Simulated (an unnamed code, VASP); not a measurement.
One calculation of ZrS, two programs

File INCAR:

```
SYSTEM = ZrS
  ALGO = Normal
  EDIFF = 1E-7
  ENCUT = 520
  GGA = PS
  ISIF = 2
  ISMEAR = 0
  LASPH = .TRUE.
  LCHARG = .FALSE.
  LREAL = .FALSE.
  LWAVE = .FALSE.
  NBANDS = 16
  NELM = 80
  PREC = Accurate
  SIGMA = 0.15
```

KPOINTS

```
k-points
0
G
  16 16 16
  0 0 0
```

File POSCAR:

```
ZrS
1.0
    0.2095036507      2.6455926120      2.6455926120
    2.6455926120      0.2095036507      2.6455926120
    2.6455926120      2.6455926120      0.2095036507
Zr S
1 1
Direct
    0.0000000000      0.0000000000      0.0000000000
    0.5000000000      0.5000000000      0.5000000000
```

Input for the unnamed code:

```yaml
crystal:
  lattice:
    - [0.2095036507, 2.645592612, 2.645592612]
    - [2.645592612, 0.2095036507, 2.645592612]
    - [2.645592612, 2.645592612, 0.2095036507]
  atoms:
    - { symbol: Zr, position: [0.0, 0.0, 0.0] }
    - { symbol: S, position: [0.5, 0.5, 0.5] }
basis:
  ecutwfc: 420
kpoints:
  mp_grid: { grid: [16, 16, 16] }
hamiltonian:
  xc: pbesol
  pseudopotentials: { kind: paw, paw: { folder: soft_1 } }
scf:
  occupations: { method: gaussian, width: 0.15 }
output:
  forces: true
  stress: true
  eigenvalues: true
```

Alike in both runs: task single point; functional PBEsol; k mesh 16 × 16 × 16; occupations gaussian, width 0.15 eV; no spin polarisation.

|  | VASP | unnamed code |
| --- | --- | --- |
| version | VASP 6.6.1 | unnamed code |
| potentials or method | VASP PAW PBE potentials, release 64 (Zr_sv, S) | scalar-relativistic, plane waves, PAW |
| plane-wave cutoff (eV) | 520 | 420 |
| valence electrons in the cell | 18 | 18 |

VASP gave:

| Item | Value |
| --- | --- |
| gap on the k mesh at the Fermi level (eV) | none |
| pressure (GPa) | 9.5 |
| traceless stress, the component that is largest in VASP (GPa) | -1.98 |

Question: Which values does the unnamed code return?

Answer: gap on the k mesh at the Fermi level (eV): none; pressure (GPa): 9.3; traceless stress, the component that is largest in VASP (GPa): -2.03.

VASP's potentials were made for PBE, not for PBEsol, and the unnamed code warns of the same on its side. A gap of «none» marks a metal or a gap that the smearing closes.

Run times:

|  | unnamed code | VASP |
| --- | --- | --- |
| wall time | 27 s | not given |
| run on | 1 thread | 1 core |
| processor | Arm Neoverse N1 | Intel Xeon Platinum 8488C (Sapphire Rapids) |
| launch command | `dft run input.yaml --threads 1 --pin off --max-ram 2048MiB --backend cpu --events-out ev --progress --plain --runs-dir out` | `mpirun -np 1 vasp_std > vasp.out` |

Each time is that of a single run on a host shared with other jobs, which can slow it. A run may also have computed things that aren't shown. The unnamed code was a development build.
